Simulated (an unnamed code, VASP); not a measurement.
**In3H: VASP beside the unnamed code**

The input INCAR:

```
SYSTEM = In3H
PREC     = Accurate       ! precision mode
ENCUT    = 600            ! plane-wave cutoff, eV
EDIFF    = 1E-7           ! SCF threshold, eV
ISMEAR   = 0              ! smearing method
SIGMA    = 0.1            ! smearing width, eV
LREAL    = .False.        ! projectors in reciprocal space
LASPH    = .True.         ! aspherical terms in the spheres
NELM     = 60             ! most SCF steps
ALGO     = Normal         ! electronic algorithm
ISIF     = 3              ! what is computed and relaxed
LWAVE    = .False.        ! write WAVECAR
LCHARG   = .False.        ! write CHGCAR
GGA      = PE             ! functional
IBRION   = 2              ! ionic algorithm
NSW      = 90             ! ionic steps
EDIFFG   = -0.04          ! ionic threshold
```

The input KPOINTS:

```
Automatic mesh
0
Gamma
  3 3 6
  0 0 0
```

The input POSCAR:

```
In3H
1.0
    6.1004630048      0.0000000000      0.0000000000
   -3.0502315024      5.2831559370      0.0000000000
    0.0000000000      0.0000000000      3.0365508404
In H
3 1
Direct
    0.5000000000      0.0000000000      0.0000000000
    0.0000000000      0.5000000000      0.0000000000
    0.5000000000      0.5000000000      0.0000000000
    0.0000000000      0.0000000000      0.0000000000
```

Input for the unnamed code:

```yaml
crystal:
  lattice:
    - [6.1004630048, 0.0, 0.0]
    - [-3.0502315024, 5.283155937, 0.0]
    - [0.0, 0.0, 3.0365508404]
  atoms:
    - { symbol: In, position: [0.5, 0.0, 0.0] }
    - { symbol: In, position: [0.0, 0.5, 0.0] }
    - { symbol: In, position: [0.5, 0.5, 0.0] }
    - { symbol: H, position: [0.0, 0.0, 0.0] }
basis:
  ecutwfc: 420
kpoints:
  mp_grid: { grid: [3, 3, 6] }
hamiltonian:
  xc: pbe
scf:
  occupations: { method: gaussian, width: 0.1 }
  lower_state_search: "off"
output:
  forces: true
  stress: true
  eigenvalues: true
relax:
  adjacent_minimum: "off"
  f_tol: 0.04
  max_steps: 70
  cell: { stress_tol: 0.4 }
```

Alike in both runs: task relaxation of cell and atoms; functional PBE; k mesh 3 × 3 × 6; occupations gaussian, width 0.1 eV; no spin polarisation.

|  | VASP | unnamed code |
| --- | --- | --- |
| version | VASP 6.6.1 | unnamed code |
| potentials or method | VASP PAW PBE potentials, release 64 (In_d, H) | scalar-relativistic, plane waves, PAW |
| plane-wave cutoff (eV) | 600 | 420 |
| valence electrons in the cell | 40 | 40 |

VASP gave:

```
gap on the k mesh at the Fermi level, each at its own relaxed structure (eV)  : none
relaxed volume (Å³/atom)                                                      : 26.10
relaxed length of the cell vector where the two differ most in proportion (Å) : 3.277
```

Estimate the unnamed code's values.

gap on the k mesh at the Fermi level, each at its own relaxed structure (eV): none; relaxed volume (Å³/atom): 26.03; relaxed length of the cell vector where the two differ most in proportion (Å): 3.287.

A gap of «none» marks a metal or a gap that the smearing closes.

The k mesh is coarse, so the values compare programs but aren't converged.

Wall times: PBE cell relaxation in the unnamed code, 9.4 s on one thread of Arm Neoverse V1. Each time covers all that its run computed. The hosts were shared with other jobs. The unnamed code was a development build.
